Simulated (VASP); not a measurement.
# Al5Ni2Pd3: single point with PBE

Al5Ni2Pd3:

```
Al Ni Pd
1.0
     2.98125    0.00000    0.00000
     0.00000    2.98125    0.00000
     0.00000    0.00000   15.28689
Al Ni Pd
5 2 3
Direct
  0.00000 0.00000 0.71190
  0.00000 0.00000 0.89417
  0.00000 0.00000 0.10583
  0.00000 0.00000 0.28810
  0.00000 0.00000 0.50000
  0.50000 0.50000 0.80351
  0.50000 0.50000 0.19649
  0.50000 0.50000 0.00000
  0.50000 0.50000 0.39464
  0.50000 0.50000 0.60536
```

* Program: VASP 6.6.1
* Task: single point
* Functional: PBE
* Potentials or basis: VASP PAW PBE potentials, release 64 (Al, Ni, Pd)
* Cutoff: 600 eV
* k mesh: 12 × 12 × 4
* Occupations: gaussian, width 0.1 eV
* Spin: no spin polarisation

```yaml
Pressure: -0.1 GPa
Band_gap_on_the_k_mesh: zero (an odd number of electrons rules out a gap without spin polarisation)
```

Levels at points of the mesh, in eV from the Fermi level:
| k point | band 30 | band 31 | band 32 | band 33 | band 34 | band 35 |
| --- | --- | --- | --- | --- | --- | --- |
| (0.00, 0.00, 0.00) | -1.53 | -0.98 | -0.67 | 0.93 | 1.73 | 4.36 |
| (0.50, 0.00, 0.00) | -1.65 | -1.25 | -1.10 | -0.79 | -0.78 | -0.75 |
| (0.50, 0.50, 0.00) | -0.50 | -0.50 | 1.41 | 1.53 | 1.54 | 1.54 |
| (0.00, 0.00, 0.50) | -1.53 | -1.01 | -0.15 | -0.13 | 2.97 | 3.49 |
| (0.50, 0.00, 0.50) | -1.65 | -1.44 | -0.91 | -0.86 | -0.76 | -0.75 |
| (0.50, 0.50, 0.50) | 0.12 | 0.12 | 0.64 | 0.64 | 1.36 | 1.64 |

It took 17 min on 1 thread of Oxide Virtual Turin-like Processor, with other jobs on the host, peak memory 0.59 GiB.

Spin polarisation is off, so any magnetic state and its effect on volume and gap are missing.
